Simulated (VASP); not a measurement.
Wanted: the native input for a VASP 6.6.1 run.

```
Task                   : single point
Functional             : r2SCAN
Dispersion             : D4
Potentials or basis    : VASP PAW PBE potentials, release 64 (Ti_sv)
Cutoff                 : 550 eV
k mesh                 : 7 × 7 × 7
Occupations            : fermi-dirac, width 0.1 eV
Spin                   : no spin polarisation
Dipole correction      : no
Further INCAR settings : ALGO = Normal; EDIFF = 1e-06; NBANDS = 12
```

The system is Ti.

```
Ti
1.0
    -0.02529    2.03016    1.97256
     2.02573   -0.00897    1.95625
     2.03898    2.02709   -0.02222
Ti
1
Direct
  0.00000 0.00000 0.00000
```

The input as run:

POSCAR

```
Ti
1.0
   -0.0252900000      2.0301600000      1.9725600000
    2.0257300000     -0.0089700000      1.9562500000
    2.0389800000      2.0270900000     -0.0222200000
Ti
1
Direct
    0.0000000000      0.0000000000      0.0000000000
```

INCAR.step1

```
PREC = Accurate
ENCUT = 550
ISMEAR = -1
SIGMA = 0.1
LREAL = False
LASPH = True
NELM = 120
NBANDS = 12
GGA = PE
ALGO = Normal
EDIFF = 1E-5
LWAVE = True
LCHARG = False
GGA_COMPAT = False
```

INCAR.step2

```
PREC = Accurate
ENCUT = 550
EDIFF = 1E-6
ISMEAR = -1
SIGMA = 0.1
LREAL = False
LASPH = True
NELM = 120
ALGO = Normal
ISIF = 2
LWAVE = False
LCHARG = False
METAGGA = R2SCAN
LMIXTAU = True
IVDW = 13
VDW_S6 = 1.0
VDW_S8 = 0.6018749
VDW_A1 = 0.51559235
VDW_A2 = 5.77342911
NBANDS = 12
ISTART = 1
GGA_COMPAT = False
```

KPOINTS

```
regular mesh
0
Gamma
  7 7 7
```

Potentials or basis: VASP PAW PBE potentials, release 64 (Ti_sv).

Command:

```console
$ cat potpaw_PBE.64/Ti_sv/POTCAR > POTCAR
$ cp INCAR.step1 INCAR
$ mpirun -np 1 vasp_std > vasp.out
$ cp INCAR.step2 INCAR
$ mpirun -np 1 vasp_std > vasp.out
```

Results of the run:

- Pressure: 6.8 GPa
- Band gap on the k mesh: zero (bands 6 and 7 overlap by 1.24 eV)
- Dispersion energy per atom: -0.071 eV

Caveat: the k points lie up to 0.39 Å⁻¹ apart, too coarse for converged energies and pressures of a metal; the PAW data sets were made with another functional, which shifts forces and pressure a little.

Wall time 2.1 min on 1 thread of Intel Xeon 8481C (shared host), peak memory 0.17 GiB.
